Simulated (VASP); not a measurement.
Runs of VASP 6.6.1 on AgAu. The structure is that of space group P4/mmm (No. 123), or close to it. The cells are those of the table. 

```csv
task,level,cell,k mesh,grid for exact exchange (PRECFOCK),share of exact exchange,screening parameter,gap on the mesh (eV),pressure (GPa)
single point,PBE,"a = 2.918, b = 2.918, c = 4.190 Å, 2 atoms",9 × 9 × 6,-,-,-,none,-0.1
relaxation of cell and atoms,PBE-based screened hybrid with 25 % exact exchange,"relaxed from a = 2.918, b = 2.918, c = 4.190 Å, 2 atoms",5 × 5 × 3,Normal,0.25,0.3 1/Å,none,0.0
single point,PBE,"a = 2.956, b = 2.956, c = 4.245 Å, 2 atoms",9 × 9 × 6,-,-,-,none,-4.1
single point,PBE,"a = 2.937, b = 2.937, c = 4.217 Å, 2 atoms",9 × 9 × 6,-,-,-,none,(a)
single point,PBE,"a = 2.858, b = 2.858, c = 4.104 Å, 2 atoms",9 × 9 × 6,-,-,-,none,8.4
```

Alike in all rows: potentials or basis VASP PAW PBE potentials, release 64 (Ag, Au); no spin polarisation; cutoff (eV) 500; smearing fermi-dirac 0.05 eV.

Task: Estimate the missing entries.

Result: (a) -2.2.

Caveats: some runs use coarse meshes; spin-orbit coupling is left out, which moves the levels of the heavy elements; the PAW data sets were made with another functional, which shifts forces and pressure a little (at least some runs); the cell stands under tension (at least some runs); the cell stands under pressure (at least some runs).

A k mesh can miss the band edges, and the runs leave out spin-orbit coupling on Ag, Au.

A gap of «none» marks levels without a gap at the run's occupations.

Time and hardware: 5 timed runs behind this (inputs of 2 atoms) took 9 s to 17 min of wall time each (median 10 s), on one MPI rank of Intel Xeon 6975P-C (Granite Rapids) or Intel Xeon 8481C. Launch command: `mpirun -np 1 vasp_std > vasp.out`. The hosts were shared with other jobs, which can slow a run.
